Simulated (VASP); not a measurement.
# TiPb3O (Pm-3m) in VASP: relaxation of cell and atoms with PBE

Aim: the relaxation of cell and atoms of TiPb3O with PBE.

All numbers are computed with VASP 6.6.1; they aren't measurements. Logs are shortened: lines on timing, memory, paths and dates and some standing lists are left out, and cuts for length are marked.

### Step 1. The cell of the first run

Symmetry: Pm-3m, No. 221, cubic system. Conventional cell: a = 5.073 Å, b = 5.073 Å, c = 5.073 Å, α = 90.00°, β = 90.00°, γ = 90.00°. Ti (site symmetry m-3m) has 12 Pb at 3.59 Å and 8 O at 4.39 Å within 4.7 Å. Within 3.3 Å of Pb (site symmetry 4/mmm) lie 2 O at 2.54 Å. Within 3.3 Å of O (site symmetry m-3m) lie 6 Pb at 2.54 Å.

The cell was generated, and may not be a known phase.

### Step 2. Relaxation of cell and atoms, PBE, collinear spin

The input, INCAR:

```
SYSTEM = TiPb3O
PREC     = Accurate       ! precision mode
ENCUT    = 600            ! plane-wave cutoff, eV
EDIFF    = 1E-6           ! SCF threshold, eV
ISMEAR   = 0              ! smearing method
SIGMA    = 0.1            ! smearing width, eV
LREAL    = .FALSE.        ! projectors in reciprocal space
LASPH    = .TRUE.         ! aspherical terms in the spheres
NELM     = 150            ! most SCF steps
ALGO     = Normal         ! electronic algorithm
ISIF     = 3              ! what is computed and relaxed
LWAVE    = .FALSE.        ! write WAVECAR
LCHARG   = .FALSE.        ! write CHGCAR
ISPIN    = 2              ! spin polarisation
MAGMOM   = 1 0 0 0 0      ! initial moments
LORBIT   = 11             ! projections on sites
LMAXMIX  = 4              ! l up to which the mixer works
GGA      = PE             ! functional
IBRION   = 2              ! ionic algorithm
NSW      = 90             ! ionic steps
EDIFFG   = -0.04          ! ionic threshold
LUSENCCL = .FALSE.
```

The input, KPOINTS:

```
regular mesh
0
G
  4 4 4
  0 0 0
```

The input, POSCAR:

```
TiPb3O
1.0
    5.0729363600      0.0000000000      0.0000000000
    0.0000000000      5.0729363600      0.0000000000
    0.0000000000      0.0000000000      5.0729363600
Ti Pb O
1 3 1
Direct
    0.5000000000      0.5000000000      0.5000000000
    0.5000000000      0.0000000000      0.0000000000
    0.0000000000      0.5000000000      0.0000000000
    0.0000000000      0.0000000000      0.5000000000
    0.0000000000      0.0000000000      0.0000000000
```

Potentials or basis: VASP PAW PBE potentials, release 64 (Ti_sv, Pb_d, O).

Launch:

```sh
> cat potpaw_PBE.64/Ti_sv/POTCAR potpaw_PBE.64/Pb_d/POTCAR potpaw_PBE.64/O/POTCAR > POTCAR
> mpirun -np 1 vasp_std > vasp.out
```

OUTCAR:

```text
SYSTEM = TiPb3O
   PREC = Accurate
   ENCUT = 600
   EDIFF = 1E-6
   ISMEAR = 0
   LREAL = .FALSE.
   LASPH = .TRUE.
   NELM = 150
   ISIF = 3
   ISPIN = 2
   LORBIT = 11
   GGA = PE
   IBRION = 2
   NSW = 90
   EDIFFG = -0.04

 ion  position               nearest neighbor table
   1  0.500  0.500  0.500-
   2  0.500  0.000  0.000-   5 2.54   5 2.54   3 3.59   4 3.59   3 3.59   3 3.59   4 3.59   4 3.59
                             4 3.59   3 3.59
   3  0.000  0.500  0.000-   5 2.54   5 2.54   2 3.59   4 3.59   2 3.59   4 3.59   4 3.59   4 3.59
                             2 3.59   2 3.59
   4  0.000  0.000  0.500-   5 2.54   5 2.54   2 3.59   2 3.59   3 3.59   3 3.59   3 3.59   3 3.59
                             2 3.59   2 3.59
   5  0.000  0.000  0.000-   2 2.54   3 2.54   4 2.54   4 2.54   3 2.54   2 2.54

  LATTYP: Found a simple cubic cell.
 ALAT       =     5.0729363600

  Lattice vectors:

 A1 = (   5.0729363600,   0.0000000000,   0.0000000000)
 A2 = (   0.0000000000,   5.0729363600,   0.0000000000)
 A3 = (   0.0000000000,   0.0000000000,   5.0729363600)

Analysis of symmetry for initial positions (statically):
=====================================================================
 Subroutine PRICEL returns:
 Original cell was already a primitive cell.

 Routine SETGRP: Setting up the symmetry group for a
 simple cubic supercell.

 Subroutine GETGRP returns: Found 48 space group operations
 (whereof 48 operations were pure point group operations)
 out of a pool of 48 trial point group operations.

The static configuration has the point symmetry O_h .

Analysis of symmetry for dynamics (positions and initial velocities):
=====================================================================
 Subroutine PRICEL returns:
 Original cell was already a primitive cell.

 Routine SETGRP: Setting up the symmetry group for a
 simple cubic supercell.

 Subroutine GETGRP returns: Found 48 space group operations
 (whereof 48 operations were pure point group operations)
 out of a pool of 48 trial point group operations.

The dynamic configuration has the point symmetry O_h .

Analysis of structural, dynamic, and magnetic symmetry:
=====================================================================
 Subroutine PRICEL returns:
 Original cell was already a primitive cell.

 Routine SETGRP: Setting up the symmetry group for a
 simple cubic supercell.

 Subroutine GETGRP returns: Found 48 space group operations
 (whereof 48 operations were pure point group operations)
 out of a pool of 48 trial point group operations.

The overall configuration has the point symmetry O_h .

 Subroutine INISYM returns: Found 48 space group operations
 (whereof 48 operations are pure point group operations),
 and found     1 'primitive' translations

----------------------------------------------------------------------------------------

                                     Primitive cell

  volume of cell :     130.5504

  direct lattice vectors                    reciprocal lattice vectors
     5.072936360  0.000000000  0.000000000     0.197124491  0.000000000  0.000000000
     0.000000000  5.072936360  0.000000000     0.000000000  0.197124491  0.000000000
     0.000000000  0.000000000  5.072936360     0.000000000  0.000000000  0.197124491

  length of vectors
     5.072936360  5.072936360  5.072936360     0.197124491  0.197124491  0.197124491

  position of ions in fractional coordinates (direct lattice)
     0.500000000  0.500000000  0.500000000
     0.500000000  0.000000000  0.000000000
     0.000000000  0.500000000  0.000000000
     0.000000000  0.000000000  0.500000000
     0.000000000  0.000000000  0.000000000

  ion indices of the primitive-cell ions
   primitive index   ion index
                 1           1
                 2           2
                 3           3
                 4           4
                 5           5

----------------------------------------------------------------------------------------

 KPOINTS: regular mesh

Automatic generation of k-mesh.
 Grid dimensions read from file:
 generate k-points for:    4    4    4

 Generating k-lattice:

  Cartesian coordinates                     Fractional coordinates (reciprocal lattice)
     0.049281123  0.000000000  0.000000000     0.250000000  0.000000000  0.000000000
     0.000000000  0.049281123  0.000000000     0.000000000  0.250000000  0.000000000
     0.000000000  0.000000000  0.049281123     0.000000000  0.000000000  0.250000000

  Length of vectors
     0.049281123  0.049281123  0.049281123

  Shift w.r.t. Gamma in fractional coordinates (k-lattice)
     0.000000000  0.000000000  0.000000000

 Subroutine IBZKPT returns following result:
 ===========================================

 Found     10 irreducible k-points:

 Following reciprocal coordinates:
            Coordinates               Weight
  0.000000  0.000000  0.000000      1.000000
  0.250000  0.000000  0.000000      6.000000
  0.500000  0.000000  0.000000      3.000000
  0.250000  0.250000  0.000000     12.000000
  0.500000  0.250000  0.000000     12.000000
  0.500000  0.500000  0.000000      3.000000
  0.250000  0.250000  0.250000      8.000000
  0.500000  0.250000  0.250000     12.000000
  0.500000  0.500000  0.250000      6.000000
  0.500000  0.500000  0.500000      1.000000
   k-points           NKPTS =     10   k-points in BZ     NKDIM =     10   number of bands    NBANDS=     37
   number of dos      NEDOS =    301   number of ions     NIONS =      5
   total plane-waves  NPLWV =  74088
   dimension x,y,z NGX =    42 NGY =   42 NGZ =   42
   dimension x,y,z NGXF=    84 NGYF=   84 NGZF=   84
   ions per type =               1   3   1
   NGX,Y,Z   is equivalent  to a cutoff of  13.76, 13.76, 13.76 a.u.
   NGXF,Y,Z  is equivalent  to a cutoff of  27.53, 27.53, 27.53 a.u.
 SYSTEM =  TiPb3O
   PREC   = accura    normal or accurate (medium, high low for compatibility)
   ISTART =      0    job   : 0-new  1-cont  2-samecut
   ICHARG =      2    charge: 1-file 2-atom 10-const
   ISPIN  =      2    spin polarized calculation?
   LNONCOLLINEAR =      F non collinear calculations
   LSORBIT =      F    spin-orbit coupling
   LASPH  =      T    aspherical Exc in radial PAW
   ENCUT  =  600.0 eV  44.10 Ry    6.64 a.u.  10.13 10.13 10.13*2*pi/ulx,y,z
   NELM   =    150;   NELMIN=  2; NELMDL= -5     # of ELM steps
   EDIFF  = 0.1E-05   stopping-criterion for ELM
   LREAL  =      F    real-space projection
   EDIFFG = -.4E-01   stopping-criterion for IOM
   NSW    =     90    number of steps for IOM
   IBRION =      2    ionic relax: 0-MD 1-quasi-New 2-CG
   NFREE  =      1    steps in history (QN), initial steepest desc. (CG)
   ISIF   =      3    stress and relaxation
   ISYM   =      2    0-nonsym 1-usesym 2-fastsym
   POTIM  = 0.5000    time-step for ionic-motion
   TEBEG  =    0.0;   TEEND  =   0.0 temperature during run
   PSTRESS=    0.0 pullay stress
   NELECT =      60.0000    total number of electrons
   NUPDOWN=      -1.0000    fix difference up-down
   EMIN   =  10.00;   EMAX   =-10.00  energy-range for DOS
   EFERMI =   0.00;   METHOD = LEGACY
   ISMEAR =     0;   SIGMA  =   0.10  broadening in eV -4-tet -1-fermi 0-gaus
   EFERMI_NEDOS =   21; number of points for ismear=-14 and -15
   IALGO  =     38    algorithm
   IMIX   =      4    mixing-type and parameters
     AMIX     =   0.40;   BMIX     =  1.00
     AMIX_MAG =   1.60;   BMIX_MAG =  1.00
  volume/ion in A,a.u.               =      26.11       176.20
  Fermi-wavevector in a.u.,A,eV,Ry     =   1.263376  2.387434 21.716504  1.596118
  Thomas-Fermi vector in A             =   2.396736
   LORBIT       =     11    0 simple, 1 ext, 2 COOP (PROOUT), +10 PAW based schemes
   GGA     = PE    functional components
   LHFCALC =     F    Hartree Fock is set to
   AEXX    =    0.0000 exact exchange contribution
   IVDW    =     0    specifies the selected vdW correction
   LEPSILON=     F    determine dielectric tensor
   LRPA    =     F    only Hartree local field effects (RPA)
 conjugate gradient relaxation of ions
 spin polarized calculation
 Gauss-broadening in eV      SIGMA  =   0.10
  energy-cutoff  :      600.00
  volume of cell :      130.55
 maximum number of plane-waves:      4388
 NGX is ok and might be reduce to    42
   NGX = 21   NGY = 21   NGZ = 21

--------------------------------------- Ionic step        1  -------------------------------------------

 number of electron      60.0000014 magnetization       0.0003001

 number of electron      60.0000014 magnetization      -0.0000973

 Free energy of the ion-electron system (eV)
  ---------------------------------------------------
  ext. energy  EPLUGINS =         0.00000000
  ---------------------------------------------------
  free energy    TOTEN  =       -23.08453253 eV

  energy without entropy =      -23.04879742  energy(sigma->0) =      -23.06666497

 E-fermi :   6.0409     XC(G=0):  -9.9083

 val. band max:        6.0102953911   @ k =   0.2500   0.2500   0.0000
 cond. band min:       6.0639402614   @ k =   0.5000   0.2500   0.2500
 fundamental gap:      0.0536448703
 Fermi energy:         6.0408801019

 spin component 1

 k-point     1 :       0.0000    0.0000    0.0000
  band No.  band energies     occupation
      1     -51.8502      1.00000
      2     -28.0948      1.00000
      3     -28.0948      1.00000
      4     -28.0948      1.00000
      5     -12.4488      1.00000
      6     -10.8344      1.00000
[... 865 lines left out ...]
  FREE ENERGIE OF THE ION-ELECTRON SYSTEM (eV)
  ---------------------------------------------------
  free  energy   TOTEN  =       -23.2755663581 eV

  energy  without entropy=      -23.2378524367  energy(sigma->0) =      -23.25670940

--------------------------------------- Ionic step        3  -------------------------------------------

 number of electron      59.9999990 magnetization      -0.0002751

 number of electron      59.9999990 magnetization       0.0000058

 Free energy of the ion-electron system (eV)
  ---------------------------------------------------
  ext. energy  EPLUGINS =         0.00000000
  ---------------------------------------------------
  free energy    TOTEN  =       -23.27930368 eV

  energy without entropy =      -23.24160643  energy(sigma->0) =      -23.26045505

 E-fermi :   7.0839     XC(G=0): -10.3753

 val. band max:        7.0562306349   @ k =   0.5000   0.0000   0.0000
 cond. band min:       7.0878138866   @ k =   0.2500   0.2500   0.0000
 fundamental gap:      0.0315832518
 Fermi energy:         7.0839276233

 spin component 1

 k-point     1 :       0.0000    0.0000    0.0000
  band No.  band energies     occupation
      1     -50.7791      1.00000
      2     -27.0251      1.00000
      3     -27.0251      1.00000
      4     -27.0251      1.00000
      5     -12.0864      1.00000
      6      -9.8882      1.00000
[... 814 lines left out ...]
 POSITION                                       TOTAL-FORCE (eV/Angst)
 -----------------------------------------------------------------------------------
      2.45440      2.45440      2.45440         0.000000      0.000000      0.000000
      2.45440     -0.00000     -0.00000        -0.000000      0.000000      0.000000
      0.00000      2.45440     -0.00000        -0.000000      0.000000      0.000000
     -0.00000      0.00000      2.45440        -0.000000      0.000000      0.000000
      0.00000      0.00000      0.00000        -0.000000      0.000000      0.000000
 -----------------------------------------------------------------------------------
    total drift:                                0.000000      0.000000     -0.000000

  FREE ENERGIE OF THE ION-ELECTRON SYSTEM (eV)
  ---------------------------------------------------
  free  energy   TOTEN  =       -23.2793036769 eV

  energy  without entropy=      -23.2416064250  energy(sigma->0) =      -23.26045505

 reached required accuracy - stopping structural energy minimisation

 total charge

# of ion       s       p       d       tot
------------------------------------------
    1        2.150   6.001   1.840   9.991
    2        1.378   0.717   9.841  11.935
    3        1.378   0.717   9.841  11.935
    4        1.378   0.717   9.841  11.935
    5        1.586   3.378   0.000   4.964
--------------------------------------------------
tot          7.870  11.528  31.363  50.761

 magnetization (x)

# of ion       s       p       d       tot
------------------------------------------
    1        0.000  -0.000  -0.000  -0.000
    2       -0.000   0.000  -0.000  -0.000
    3       -0.000   0.000  -0.000  -0.000
    4       -0.000   0.000  -0.000  -0.000
    5       -0.000   0.000   0.000   0.000
--------------------------------------------------
tot         -0.000   0.000  -0.000  -0.000
```

Run time: 6.1 min. Hardware: 1 × NVIDIA H100 80GB with 1 thread of AMD EPYC 7R13 (Zen 3), shared host; peak memory 1.4 GiB.

What came out:

- Free energy: -23.2793 eV
- Relaxed volume: 23.66 Å³/atom
- Relaxed cell: a = 4.909 Å, b = 4.909 Å, c = 4.909 Å, α = 90.00°, β = 90.00°, γ = 90.00°
- Space group after relaxing (to 0.1 Å): Pm-3m (No. 221)
- Energy gained by relaxing: 39.0 meV/atom
- Ionic steps: 3
- Pressure after relaxing: 0.0 GPa
- Band gap on the k mesh: zero (filled and empty bands overlap)
- Net moment: 0.00 μB per cell
- Valence electrons inside the program's atomic spheres: Ti 9.99; Pb 11.94; O 4.96

Step by step:
```tsv
step	energy change (eV)	largest force (eV/Å)	pressure (GPa)	volume (Å³)
1	0.0000	0.0000	-4.64	130.55
2	-0.1910	0.0000	0.80	116.78
3	-0.1948	0.0000	0.02	118.28
```

Final structure:
```xyz
5
Lattice="4.9088 0.0000 0.0000 0.0000 4.9088 0.0000 0.0000 0.0000 4.9088" Properties=species:S:1:pos:R:3 pbc="T T T"
Ti    2.4544    2.4544    2.4544
Pb    2.4544    0.0000    0.0000
Pb    0.0000    2.4544    0.0000
Pb    0.0000    0.0000    2.4544
O     0.0000    0.0000    0.0000
```

Caveat: spin-orbit coupling is left out, which moves the levels of the heavy elements.

The gap in the log of VASP goes by the Fermi energy; the results here count the filled bands.